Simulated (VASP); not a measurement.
# Sr2PbSe3 (P-4m2) in VASP: further runs

The runs below take Sr2PbSe3 through single point, relaxation of cell and atoms, with PBEsol, r2SCAN+rVV10.

All numbers are computed with VASP 6.6.1; they aren't measurements. Logs are shortened: lines on timing, memory, paths and dates and some standing lists are left out, and cuts for length are marked.

### 1 The cell of the first run

It takes space group P-4m2 (No. 115, tetragonal). Conventional cell: a = 4.296 Å, b = 4.296 Å, c = 9.173 Å, α = 90.00°, β = 90.00°, γ = 90.00°. Within 4.0 Å of Sr (site symmetry 2mm) lie 7 Se at 3.04 to 3.71 Å and 2 Pb at 3.71 Å. Pb (site symmetry -4m2) has 8 Se at 3.04 to 3.73 Å and 4 Sr at 3.71 Å within 4.0 Å. Within 4.0 Å of Se (site symmetry -4m2) lie 4 Pb at 3.04 Å and 4 Sr at 3.71 Å and 4 Se at 3.73 Å. Within 4.0 Å of Se (site symmetry 2mm) lie 5 Sr at 3.04 to 3.09 Å and 2 Pb at 3.73 Å and 2 Se at 3.73 Å.

### 2 Single point, PBEsol

Input file INCAR:

```
SYSTEM = Sr2PbSe3
  PREC = Accurate
  ENCUT = 520
  EDIFF = 1E-6
  ISMEAR = -1
  SIGMA = 0.03
  LREAL = .False.
  LASPH = .True.
  NELM = 100
  ALGO = Normal
  ISIF = 2
  LWAVE = .False.
  LCHARG = .False.
  GGA = PS
  NBANDS = 35
```

Input file KPOINTS:

```
Automatic mesh
0
Gamma
  6 6 2
  0 0 0
```

Input file POSCAR:

```
Sr2PbSe3
1.0
    4.2964179222      0.0000000000      0.0000000000
    0.0000000000      4.2964179222      0.0000000000
    0.0000000000      0.0000000000      9.1729204738
Sr Pb Se
2 1 3
Direct
    0.0000000000      0.5000000000      0.6698898782
    0.5000000000      0.0000000000      0.3301101218
    0.0000000000      0.0000000000      0.0000000000
    0.5000000000      0.5000000000      0.0000000000
    0.0000000000      0.5000000000      0.3328452767
    0.5000000000      0.0000000000      0.6671547233
```

Potentials or basis: VASP PAW PBE potentials, release 64 (Sr_sv, Pb_d, Se).

On the command line:

```
$ cat potpaw_PBE.64/Sr_sv/POTCAR potpaw_PBE.64/Pb_d/POTCAR potpaw_PBE.64/Se/POTCAR > POTCAR
$ mpirun -np 1 vasp_std > vasp.out
```

OUTCAR:

```text
SYSTEM = Sr2PbSe3
   PREC = Accurate
   ENCUT = 520
   EDIFF = 1E-6
   ISMEAR = -1
   LREAL = .False.
   LASPH = .True.
   NELM = 100
   ISIF = 2
   GGA = PS

 ion  position               nearest neighbor table
   1  0.000  0.500  0.670-   6 3.04   6 3.04   6 3.04   6 3.04   5 3.09   3 3.71   4 3.71   4 3.71
                             3 3.71   2 4.35   2 4.35   2 4.35   2 4.35
   2  0.500  0.000  0.330-   5 3.04   5 3.04   5 3.04   5 3.04   6 3.09   3 3.71   3 3.71   4 3.71
                             4 3.71   1 4.35   1 4.35   1 4.35   1 4.35
   3  0.000  0.000  0.000-   4 3.04   4 3.04   4 3.04   4 3.04   2 3.71   2 3.71   1 3.71   1 3.71

   4  0.500  0.500  0.000-   3 3.04   3 3.04   3 3.04   3 3.04   2 3.71   1 3.71   1 3.71   2 3.71

   5  0.000  0.500  0.333-   2 3.04   2 3.04   2 3.04   2 3.04   1 3.09
   6  0.500  0.000  0.667-   1 3.04   1 3.04   1 3.04   1 3.04   2 3.09

  LATTYP: Found a simple tetragonal cell.
 ALAT       =     4.2964179222
 C/A-ratio  =     2.1350158760

  Lattice vectors:

 A1 = (   4.2964179222,   0.0000000000,   0.0000000000)
 A2 = (   0.0000000000,   4.2964179222,   0.0000000000)
 A3 = (   0.0000000000,   0.0000000000,   9.1729204738)

Analysis of symmetry for initial positions (statically):
=====================================================================
 Subroutine PRICEL returns:
 Original cell was already a primitive cell.

 Routine SETGRP: Setting up the symmetry group for a
 simple tetragonal supercell.

 Subroutine GETGRP returns: Found  8 space group operations
 (whereof  8 operations were pure point group operations)
 out of a pool of 16 trial point group operations.

The static configuration has the point symmetry D_2d.

Analysis of symmetry for dynamics (positions and initial velocities):
=====================================================================
 Subroutine PRICEL returns:
 Original cell was already a primitive cell.

 Routine SETGRP: Setting up the symmetry group for a
 simple tetragonal supercell.

 Subroutine GETGRP returns: Found  8 space group operations
 (whereof  8 operations were pure point group operations)
 out of a pool of 16 trial point group operations.

The dynamic configuration has the point symmetry D_2d.

 Subroutine INISYM returns: Found  8 space group operations
 (whereof  8 operations are pure point group operations),
 and found     1 'primitive' translations

----------------------------------------------------------------------------------------

                                     Primitive cell

  volume of cell :     169.3248

  direct lattice vectors                    reciprocal lattice vectors
     4.296417922  0.000000000  0.000000000     0.232752032  0.000000000  0.000000000
     0.000000000  4.296417922  0.000000000     0.000000000  0.232752032  0.000000000
     0.000000000  0.000000000  9.172920474     0.000000000  0.000000000  0.109016534

  length of vectors
     4.296417922  4.296417922  9.172920474     0.232752032  0.232752032  0.109016534

  position of ions in fractional coordinates (direct lattice)
     0.000000000  0.500000000  0.669889878
     0.500000000  0.000000000  0.330110122
     0.000000000  0.000000000  0.000000000
     0.500000000  0.500000000  0.000000000
     0.000000000  0.500000000  0.332845277
     0.500000000  0.000000000  0.667154723

  ion indices of the primitive-cell ions
   primitive index   ion index
                 1           1
                 2           2
                 3           3
                 4           4
                 5           5
                 6           6

----------------------------------------------------------------------------------------

 KPOINTS: Automatic mesh

Automatic generation of k-mesh.
 Grid dimensions read from file:
 generate k-points for:    6    6    2

 Generating k-lattice:

  Cartesian coordinates                     Fractional coordinates (reciprocal lattice)
     0.038792005  0.000000000  0.000000000     0.166666667  0.000000000  0.000000000
     0.000000000  0.038792005  0.000000000     0.000000000  0.166666667  0.000000000
     0.000000000  0.000000000  0.054508267     0.000000000  0.000000000  0.500000000

  Length of vectors
     0.038792005  0.038792005  0.054508267

  Shift w.r.t. Gamma in fractional coordinates (k-lattice)
     0.000000000  0.000000000  0.000000000

 Subroutine IBZKPT returns following result:
 ===========================================

 Found     20 irreducible k-points:

 Following reciprocal coordinates:
            Coordinates               Weight
  0.000000  0.000000  0.000000      1.000000
  0.166667  0.000000  0.000000      4.000000
  0.333333  0.000000  0.000000      4.000000
  0.500000  0.000000  0.000000      2.000000
  0.166667  0.166667  0.000000      4.000000
  0.333333  0.166667  0.000000      8.000000
[... 12 lines left out ...]
  0.500000  0.333333  0.500000      4.000000
  0.500000  0.500000  0.500000      1.000000
   k-points           NKPTS =     20   k-points in BZ     NKDIM =     20   number of bands    NBANDS=     35
   number of dos      NEDOS =    301   number of ions     NIONS =      6
   total plane-waves  NPLWV =  71680
   dimension x,y,z NGX =    32 NGY =   32 NGZ =   70
   dimension x,y,z NGXF=    64 NGYF=   64 NGZF=  140
   ions per type =               2   1   3
   NGX,Y,Z   is equivalent  to a cutoff of  12.38, 12.38, 12.69 a.u.
   NGXF,Y,Z  is equivalent  to a cutoff of  24.76, 24.76, 25.37 a.u.
 SYSTEM =  Sr2PbSe3
   PREC   = accura    normal or accurate (medium, high low for compatibility)
   ISTART =      0    job   : 0-new  1-cont  2-samecut
   ICHARG =      2    charge: 1-file 2-atom 10-const
   ISPIN  =      1    spin polarized calculation?
   LNONCOLLINEAR =      F non collinear calculations
   LSORBIT =      F    spin-orbit coupling
   LASPH  =      T    aspherical Exc in radial PAW
   ENCUT  =  520.0 eV  38.22 Ry    6.18 a.u.   7.99  7.99 17.06*2*pi/ulx,y,z
   NELM   =    100;   NELMIN=  2; NELMDL= -5     # of ELM steps
   EDIFF  = 0.1E-05   stopping-criterion for ELM
   LREAL  =      F    real-space projection
   EDIFFG = 0.1E-04   stopping-criterion for IOM
   NSW    =      0    number of steps for IOM
   IBRION =     -1    ionic relax: 0-MD 1-quasi-New 2-CG
   NFREE  =      0    steps in history (QN), initial steepest desc. (CG)
   ISIF   =      2    stress and relaxation
   ISYM   =      2    0-nonsym 1-usesym 2-fastsym
   POTIM  = 0.5000    time-step for ionic-motion
   TEBEG  =    0.0;   TEEND  =   0.0 temperature during run
   PSTRESS=    0.0 pullay stress
   NELECT =      52.0000    total number of electrons
   NUPDOWN=      -1.0000    fix difference up-down
   EMIN   =  10.00;   EMAX   =-10.00  energy-range for DOS
   EFERMI =   0.00;   METHOD = LEGACY
   ISMEAR =    -1;   SIGMA  =   0.03  broadening in eV -4-tet -1-fermi 0-gaus
   EFERMI_NEDOS =   21; number of points for ismear=-14 and -15
   IALGO  =     38    algorithm
   IMIX   =      4    mixing-type and parameters
     AMIX     =   0.40;   BMIX     =  1.00
     AMIX_MAG =   1.60;   BMIX_MAG =  1.00
  volume/ion in A,a.u.               =      28.22       190.44
  Fermi-wavevector in a.u.,A,eV,Ry     =   1.104508  2.087218 16.598278  1.219939
  Thomas-Fermi vector in A             =   2.240982
   LORBIT       =      0    0 simple, 1 ext, 2 COOP (PROOUT), +10 PAW based schemes
   GGA     = PS    functional components
   LHFCALC =     F    Hartree Fock is set to
   AEXX    =    0.0000 exact exchange contribution
   IVDW    =     0    specifies the selected vdW correction
   LEPSILON=     F    determine dielectric tensor
   LRPA    =     F    only Hartree local field effects (RPA)
 non-spin polarized calculation
  energy-cutoff  :      520.00
  volume of cell :      169.32
 maximum number of plane-waves:      4580
 NGX is ok and might be reduce to    32

 number of electron      52.0000002 magnetization

 Free energy of the ion-electron system (eV)
  ---------------------------------------------------
  ext. energy  EPLUGINS =         0.00000000
  ---------------------------------------------------
  free energy    TOTEN  =       -27.22986911 eV

  energy without entropy =      -27.22841529  energy(sigma->0) =      -27.22914220

 E-fermi :   3.3844     XC(G=0):  -9.5141

 val. band max:        3.2857056915   @ k =   0.0000   0.0000   0.0000
 cond. band min:       3.4158522497   @ k =   0.5000   0.5000   0.5000
 fundamental gap:      0.1301465582
 Fermi energy:         3.3844059677

 k-point     1 :       0.0000    0.0000    0.0000
  band No.  band energies     occupation
      1     -31.0568      2.00000
      2     -31.0473      2.00000
      3     -13.6953      2.00000
      4     -13.6155      2.00000
      5     -13.6155      2.00000
      6     -13.5455      2.00000
[... 27 lines left out ...]
     34       7.8788      0.00000
     35       8.1820      0.00000

 k-point     2 :       0.1667    0.0000    0.0000
  band No.  band energies     occupation
      1     -31.0547      2.00000
      2     -31.0464      2.00000
      3     -13.6887      2.00000
      4     -13.6235      2.00000
      5     -13.6150      2.00000
      6     -13.5380      2.00000
[... 27 lines left out ...]
     34       8.1435      0.00000
     35       8.4306      0.00000

 k-point     3 :       0.3333    0.0000    0.0000
  band No.  band energies     occupation
      1     -31.0500      2.00000
      2     -31.0452      2.00000
      3     -13.6777      2.00000
      4     -13.6386      2.00000
      5     -13.6139      2.00000
      6     -13.5320      2.00000
[... 27 lines left out ...]
     34       8.4474      0.00000
     35       8.9502      0.00000
[... 571 lines left out ...]
 k-point    19 :       0.5000    0.3333    0.5000
  band No.  band energies     occupation
      1     -31.0419      2.00000
      2     -31.0419      2.00000
      3     -13.6628      2.00000
      4     -13.6365      2.00000
      5     -13.6305      2.00000
      6     -13.5965      2.00000
[... 27 lines left out ...]
     34       8.6841      0.00000
     35       8.9593      0.00000

 k-point    20 :       0.5000    0.5000    0.5000
  band No.  band energies     occupation
      1     -31.0405      2.00000
      2     -31.0405      2.00000
      3     -13.6593      2.00000
      4     -13.6355      2.00000
      5     -13.6355      2.00000
      6     -13.6148      2.00000
[... 27 lines left out ...]
     34       8.8691      0.00000
     35       8.8695      0.00000

------------------------ aborting loop because EDIFF is reached ----------------------------------------

  FORCE on cell =-STRESS in cart. coord.  units (eV):
  Direction    XX          YY          ZZ          XY          YZ          ZX
  --------------------------------------------------------------------------------------
  -------------------------------------------------------------------------------------
  Total        0.2162342      0.2162342      0.0509224      0.0000000      0.0000000      0.0000000
  in kB        2.0460408      2.0460408      0.4818351      0.0000000      0.0000000      0.0000000
  external PRESSURE =       1.5246389 kB  Pullay stress =       0.0000000 kB

 VOLUME and BASIS-vectors are now :
 -----------------------------------------------------------------------------
  energy-cutoff  :      520.00
  volume of cell :      169.32
      direct lattice vectors                 reciprocal lattice vectors
     4.296417922  0.000000000  0.000000000     0.232752032  0.000000000  0.000000000
     0.000000000  4.296417922  0.000000000     0.000000000  0.232752032  0.000000000
     0.000000000  0.000000000  9.172920474     0.000000000  0.000000000  0.109016534

 POSITION                                       TOTAL-FORCE (eV/Angst)
 -----------------------------------------------------------------------------------
      0.00000      2.14821      6.14485        -0.000000     -0.000000      0.013813
      2.14821      0.00000      3.02807         0.000000     -0.000000     -0.013813
      0.00000      0.00000      0.00000        -0.000000     -0.000000      0.000000
      2.14821      2.14821      0.00000        -0.000000      0.000000      0.000000
      0.00000      2.14821      3.05316        -0.000000     -0.000000     -0.004761
      2.14821      0.00000      6.11976        -0.000000     -0.000000      0.004761
 -----------------------------------------------------------------------------------
    total drift:                                0.000000      0.000000     -0.000000

  FREE ENERGIE OF THE ION-ELECTRON SYSTEM (eV)
  ---------------------------------------------------
  free  energy   TOTEN  =       -27.2298691108 eV

  energy  without entropy=      -27.2284152934  energy(sigma->0) =      -27.22914220
```

Wall time 53 s (1 thread of Intel Xeon 6975P-C (Granite Rapids), shared host); peak memory 0.31 GiB.

What came out:

* Free energy: -27.2299 eV
* Pressure: 0.2 GPa
* Largest force: 0.014 eV/Å
* Band gap on the k mesh: 0.13 eV (least direct gap 1.04 eV)

Forces in eV/Å, atoms in the order of the input:
```
Sr   0.000  0.000  0.014
Sr   0.000  0.000 -0.014
Pb   0.000  0.000  0.000
Se   0.000  0.000  0.000
Se   0.000  0.000 -0.005
Se   0.000  0.000  0.005
```

Caveat: the PAW data sets were made with another functional, which shifts forces and pressure a little; spin-orbit coupling is left out, which moves the levels of the heavy elements. A k mesh can miss the band edges.

(Part 1 of 2 ends here.)
